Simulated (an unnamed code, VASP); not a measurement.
**Re, level by level in two programs**

```
Re
1.0
     2.76080    0.00000    0.00000
    -1.38040    2.39092    0.00000
     0.00000    0.00000    4.45820
Re
2
Direct
  0.66667 0.33333 0.75000
  0.33333 0.66667 0.25000
```

Single points on this cell with VASP 6.6.1 and the unnamed code. Each row is one pair of runs. Alike in all rows: spin: off; k mesh: 6 × 6 × 3; smearing: fermi-dirac, width 0.05 eV; the unnamed code's potentials, cutoff: unnamed-code PAW, 420 eV.

```tsv
level	VASP's potentials, cutoff	gap on the k mesh at the Fermi level (eV), VASP	gap on the k mesh at the Fermi level (eV), the unnamed code
PBE0	VASP PAW PBE potentials, release 64 (Re_sv_GW), 410 eV	none	none
B3LYP	VASP PAW PBE potentials, release 64 (Re_sv_GW), 410 eV	none	none
BHLYP	VASP PAW PBE potentials, release 64 (Re), 520 eV	none	none
```

VASP's potentials hold 14 valence electrons a cell and the unnamed code's 30 in some rows, so a difference there can come from the potentials and not from the codes.

A gap of «none» marks a metal or a gap that the smearing closes.

The k mesh is coarse, so the values compare programs but aren't converged. Spin-orbit coupling is off throughout.

The unnamed code was a development build.
